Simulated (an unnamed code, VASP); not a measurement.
Given: the input of a run of the unnamed code on HCN.

The input input.yaml:

```yaml
crystal:
  lattice:
    - [-2.316058, 2.316058, 2.159901]
    - [2.316058, -2.316058, 2.159901]
    - [2.316058, 2.316058, -2.159901]
  atoms:
    - { symbol: "N", position: [0.271929, 0.271929, 0.0] }
    - { symbol: C, position: [0.003674, 0.003674, 0.0] }
    - { symbol: H, position: [0.752097, 0.752097, 0.0] }
hamiltonian:
  xc: { exchange: pbe, correlation: pbe, exx: { coeff: 0.1, omega: 0.2 } }
  pseudopotentials: { kind: paw }
kpoints:
  mp_grid: { grid: [4, 4, 4] }
scf:
  occupations: { method: fermi_dirac, width: 0.05 }
output:
  forces: true
  stress: true
  eigenvalues: true
```

Potentials or basis: unnamed-code PAW.

Launch:

```bash
$ dft run input.yaml --threads 2 --pin off --max-ram 5632MiB --backend cpu --events-out ev --progress --plain --runs-dir out
```

**Question.** Translate it to VASP 6.6.1. Potentials there: VASP PAW PBE potentials, release 64 (N_h, C_h, H_h).

**Answer.** As run (the cutoff follows the program's own potentials):

The input POSCAR:

```
HCN
1.0
   -2.3160580000      2.3160580000      2.1599010000
    2.3160580000     -2.3160580000      2.1599010000
    2.3160580000      2.3160580000     -2.1599010000
N C H
1 1 1
Direct
    0.2719290000      0.2719290000      0.0000000000
    0.0036740000      0.0036740000      0.0000000000
    0.7520970000      0.7520970000      0.0000000000
```

The input INCAR.step1:

```
SYSTEM = HCN
PREC     = Accurate       ! precision mode
ENCUT    = 1000           ! plane-wave cutoff, eV
EDIFF    = 1E-5           ! SCF threshold, eV
ISMEAR   = -1             ! smearing method
SIGMA    = 0.05           ! smearing width, eV
LREAL    = .False.        ! projectors in reciprocal space
LASPH    = .True.         ! aspherical terms in the spheres
NELM     = 120            ! most SCF steps
ALGO     = Normal         ! electronic algorithm
ISIF     = 2              ! what is computed and relaxed
LWAVE    = .True.         ! write WAVECAR
LCHARG   = .False.        ! write CHGCAR
GGA      = PE             ! functional
NBANDS   = 12             ! bands
GGA_COMPAT= .False.
```

Contents of INCAR.step2:

```
SYSTEM = HCN
PREC     = Accurate       ! precision mode
ENCUT    = 1000           ! plane-wave cutoff, eV
EDIFF    = 1E-6           ! SCF threshold, eV
ISMEAR   = -1             ! smearing method
SIGMA    = 0.05           ! smearing width, eV
LREAL    = .False.        ! projectors in reciprocal space
LASPH    = .True.         ! aspherical terms in the spheres
NELM     = 120            ! most SCF steps
ALGO     = Normal         ! electronic algorithm
ISIF     = 2              ! what is computed and relaxed
LWAVE    = .False.        ! write WAVECAR
LCHARG   = .False.        ! write CHGCAR
GGA      = PE             ! functional
LHFCALC  = .True.         ! exact exchange
AEXX     = 0.1            ! exact-exchange fraction
HFSCREEN = 0.2            ! screening, 1/A
PRECFOCK = Normal       
ISTART   = 1            
NBANDS   = 12             ! bands
GGA_COMPAT= .False.
```

File KPOINTS:

```
regular mesh
0
Gamma
  4 4 4
  0 0 0
```

Potentials or basis: VASP PAW PBE potentials, release 64 (N_h, C_h, H_h).

The run is started by

```sh
$ cat potpaw_PBE.64/N_h/POTCAR potpaw_PBE.64/C_h/POTCAR potpaw_PBE.64/H_h/POTCAR > POTCAR
$ cp INCAR.step1 INCAR
$ mpirun -np 1 vasp_std > vasp.out
$ cp INCAR.step2 INCAR
$ mpirun -np 1 vasp_std > vasp.out
```

Both were run:

|  | VASP | unnamed code | unnamed code less VASP |
| --- | --- | --- | --- |
| gap on the k mesh at the Fermi level (eV) | 7.40 | 7.40 | -0.001 |
| least direct gap on the mesh (eV) | 7.76 | 7.76 | -0.001 |
| rms of the force components (eV/Å) | 0.394 | 0.421 | +0.0278 |

VASP's potentials were made for PBE, not for PBE-based screened hybrid. Atom by atom the forces differ by 0.028 eV/Å (rms over components).

The k mesh is coarse, so the values compare programs but aren't converged.

Time and hardware:

|  | unnamed code | VASP |
| --- | --- | --- |
| wall time | 5.1 s | not given |
| run on | 2 threads | 1 core |
| processor | AMD EPYC 7R13 (Zen 3) | Intel Xeon Platinum 8488C (Sapphire Rapids) |
| GPUs | 1 NVIDIA H100 GPU | none |
| launch command | not recorded | `mpirun -np 1 vasp_std > vasp.out` |

Each run was timed once on a shared host, so it is rough. A run may also have computed things that aren't shown. The unnamed code was a development build.
